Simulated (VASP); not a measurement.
**MgO: single point with PBE**

The system is MgO, a slab with vacuum.

```
Mg O
1.0
    12.76111    0.00000    0.00000
     0.00000    4.25370    0.00000
     0.00000    0.00000   18.38056
Mg O
21 21
Direct
  0.00000 0.00000 0.08161
  0.99949 0.50000 0.19859
  0.16667 0.00000 0.20041
  0.16667 0.50000 0.08161
  0.33333 0.00000 0.08161
  0.33384 0.50000 0.19859
  0.49953 0.00000 0.19656
  0.50000 0.50000 0.08161
  0.66667 0.00000 0.08161
  0.66667 0.50000 0.19509
  0.83381 0.00000 0.19656
  0.83333 0.50000 0.08161
  0.98930 0.00000 0.32160
  0.16667 0.50000 0.31386
  0.34403 0.00000 0.32160
  0.50721 0.50000 0.30789
  0.66667 0.00000 0.30908
  0.82612 0.50000 0.30789
  0.01317 0.50000 0.43129
  0.16667 0.00000 0.42776
  0.32017 0.50000 0.43129
  0.16667 0.00000 0.08161
  0.16667 0.50000 0.20001
  0.99960 0.00000 0.19913
  0.00000 0.50000 0.08161
  0.50000 0.00000 0.08161
  0.49979 0.50000 0.19584
  0.33373 0.00000 0.19913
  0.33333 0.50000 0.08161
  0.83333 0.00000 0.08161
  0.83354 0.50000 0.19584
  0.66667 0.00000 0.19482
  0.66667 0.50000 0.08161
  0.16667 0.00000 0.31391
  0.99067 0.50000 0.31968
  0.50636 0.00000 0.31087
  0.34267 0.50000 0.31968
  0.82697 0.00000 0.31087
  0.66667 0.50000 0.31171
  0.16667 0.50000 0.42947
  0.00823 0.00000 0.43505
  0.32510 0.00000 0.43505
```

```json
{
 "Program": "VASP 6.6.1",
 "Task": "single point",
 "Functional": "PBE",
 "Potentials or basis": "VASP PAW PBE potentials, release 64 (Mg, O)",
 "Cutoff": "520 eV",
 "k mesh": "2 × 6 × 1",
 "Occupations": "gaussian, width 0.05 eV",
 "Spin": "no spin polarisation",
 "Dipole correction": "yes",
 "Further INCAR settings": "LREAL = Auto; ALGO = Normal; EDIFF = 1e-06; NBANDS = 111"
}
```

The largest force is 0.598 eV/Å and the band gap on the k mesh is 3.06 eV (least direct gap 3.06 eV).

Forces in eV/Å, atoms in the order of the input:
```
Mg   0.044  0.000  0.560
Mg  -0.002  0.000  0.000
Mg   0.000  0.000 -0.010
Mg   0.000  0.000  0.541
Mg  -0.044  0.000  0.560
Mg   0.002  0.000  0.000
Mg  -0.001  0.000 -0.005
Mg  -0.040  0.000  0.374
Mg   0.000  0.000  0.358
Mg   0.000  0.000 -0.007
Mg   0.001  0.000 -0.005
Mg   0.040  0.000  0.374
Mg   0.009  0.000 -0.009
Mg   0.000  0.000  0.017
Mg  -0.009  0.000 -0.009
Mg  -0.006  0.000 -0.021
Mg   0.000  0.000 -0.027
Mg   0.006  0.000 -0.021
Mg   0.024  0.000 -0.032
Mg   0.000  0.000 -0.011
Mg  -0.024  0.000 -0.032
O    0.000  0.000 -0.291
O    0.000  0.000  0.012
O   -0.006  0.000  0.006
O    0.069  0.000 -0.346
O   -0.060  0.000 -0.529
O    0.001  0.000 -0.006
O    0.006  0.000  0.006
O   -0.069  0.000 -0.346
O    0.060  0.000 -0.529
O   -0.001  0.000 -0.006
O    0.000  0.000 -0.001
O    0.000  0.000 -0.598
O    0.000  0.000 -0.003
O   -0.008  0.000  0.003
O    0.003  0.000  0.004
O    0.008  0.000  0.003
O   -0.003  0.000  0.004
O    0.000  0.000  0.010
O    0.000  0.000 -0.004
O   -0.002  0.000  0.007
O    0.002  0.000  0.007
```

Levels at points of the mesh, in eV from the valence-band top:
| k point | band 80 | band 81 | band 82 | band 83 | band 84 | band 85 | band 86 | band 87 | band 88 | band 89 |
| --- | --- | --- | --- | --- | --- | --- | --- | --- | --- | --- |
| (0.00, 0.00, 0.00) | -0.23 | -0.20 | -0.18 | -0.11 | -0.01 | 3.06 | 3.50 | 4.10 | 4.26 | 4.27 |
| (0.50, 0.00, 0.00) | -0.23 | -0.22 | -0.21 | -0.20 | -0.03 | 3.40 | 3.48 | 3.66 | 3.79 | 5.00 |
| (0.00, 0.50, 0.00) | -0.36 | -0.30 | -0.19 | -0.16 | 0.00 | 4.84 | 5.01 | 5.26 | 5.26 | 5.85 |
| (0.50, 0.50, 0.00) | -0.43 | -0.30 | -0.19 | -0.14 | 0.00 | 4.87 | 4.97 | 5.41 | 5.41 | 5.41 |

Run time: 5.2 min on 1 × NVIDIA H100 80GB with 1 thread of AMD EPYC 7R13 Processor (Zen 3), on a shared host, peak memory 1.9 GiB.
